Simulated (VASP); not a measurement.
**GaP: single point with PBE**

The system is GaP.

```
CELL_PARAMETERS angstrom
0.00000 2.72525 2.72525
2.72525 0.00000 2.72525
2.72525 2.72525 0.00000
ATOMIC_POSITIONS crystal
Ga 0.00000 0.00000 0.00000
P 0.25000 0.25000 0.25000
```

```
Program                : VASP 6.6.1
Task                   : single point
Functional             : PBE
Potentials or basis    : VASP PAW PBE potentials, release 64 (Ga_d, P)
Cutoff                 : 500 eV
k mesh                 : 8 × 8 × 8
Occupations            : gaussian, width 0.01 eV
Spin                   : no spin polarisation
Dipole correction      : no
Further INCAR settings : ALGO = Normal; EDIFF = 1e-06; NBANDS = 16
```

| Property | Result |
| --- | --- |
| Pressure | 2.4 GPa |
| Band gap on the k mesh | 1.64 eV (least direct gap 1.83 eV) |

Levels at points of the mesh, in eV from the valence-band top:
| k point | band 5 | band 6 | band 7 | band 8 | band 9 | band 10 | band 11 | band 12 | band 13 | band 14 |
| --- | --- | --- | --- | --- | --- | --- | --- | --- | --- | --- |
| (0.00, 0.00, 0.00) | -14.45 | -12.49 | 0.00 | 0.00 | 0.00 | 1.83 | 3.89 | 3.89 | 3.89 | 8.81 |
| (0.50, 0.00, 0.00) | -14.44 | -10.43 | -6.63 | -1.12 | -1.12 | 1.67 | 4.72 | 4.72 | 8.29 | 10.89 |
| (0.50, 0.50, 0.00) | -14.43 | -9.53 | -6.75 | -2.68 | -2.68 | 1.65 | 1.82 | 10.60 | 10.60 | 11.20 |

Run time: 21 s on 1 thread of Intel Xeon 8481C, on a shared host, peak memory 0.16 GiB.

A k mesh can miss the band edges. As with any semilocal functional, this PBE gap is likely too small.
